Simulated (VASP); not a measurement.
**Al18H: single point with PBE**

The system is Al18H, a slab with vacuum.

```
CELL_PARAMETERS angstrom
5.70709 0.00000 0.00000
-1.42677 9.70148 0.00000
0.00000 0.00000 20.29037
ATOMIC_POSITIONS crystal
Al 0.26622 0.06489 0.19714
Al 0.76622 0.06489 0.19714
Al 0.33548 0.34192 0.24621
Al 0.83548 0.34192 0.24621
Al 0.14933 0.59733 0.25603
Al 0.64933 0.59733 0.25603
Al 0.46318 0.85274 0.26584
Al 0.96318 0.85274 0.26584
Al 0.03198 0.12771 0.31543
Al 0.53198 0.12771 0.31543
Al 0.09979 0.40422 0.37078
Al 0.59979 0.40422 0.37078
Al 0.41440 0.65967 0.37850
Al 0.91440 0.65967 0.37850
Al 0.22631 0.91108 0.38742
Al 0.72631 0.91108 0.38742
Al 0.29624 0.18141 0.43323
Al 0.79624 0.18141 0.43323
H 0.67124 0.18141 0.50529
```

```
Program                : VASP 6.6.1
Task                   : single point
Functional             : PBE
Potentials or basis    : VASP PAW PBE potentials, release 64 (Al, H)
Cutoff                 : 520 eV
k mesh                 : 5 × 3 × 1
Occupations            : gaussian, width 0.1 eV
Spin                   : no spin polarisation
Dipole correction      : yes
Further INCAR settings : LREAL = Auto; ALGO = Normal; EDIFF = 1e-06; NBANDS = 42
```

```
Largest force          : 0.298 eV/Å
Band gap on the k mesh : zero (an odd number of electrons rules out a gap without spin polarisation)
```

Forces in eV/Å, atoms in the order of the input:
```
Al  -0.160  0.120 -0.113
Al   0.162  0.160  0.038
Al   0.012 -0.004  0.087
Al   0.023  0.045  0.038
Al  -0.012 -0.009 -0.006
Al   0.006 -0.044  0.036
Al  -0.022 -0.102 -0.073
Al  -0.037 -0.058 -0.124
Al   0.144 -0.028 -0.055
Al  -0.152  0.044  0.204
Al  -0.067 -0.078  0.018
Al   0.001 -0.029 -0.056
Al  -0.006  0.001 -0.026
Al  -0.001 -0.008  0.011
Al  -0.001  0.061  0.064
Al   0.061 -0.134 -0.019
Al  -0.206 -0.016 -0.078
Al   0.282  0.082  0.053
H   -0.027 -0.003  0.001
```

Levels at points of the mesh, in eV from the Fermi level:
```tsv
k point	band 25	band 26	band 27	band 28	band 29	band 30	band 31	band 32
(0.00, 0.00, 0.00)	-1.07	-0.99	-0.66	-0.58	-0.54	0.03	0.32	1.24
```

Run time: 15 min on 1 thread of Intel(R) Xeon(R) 6975P-C (Granite Rapids), on a shared host, peak memory 1.1 GiB.
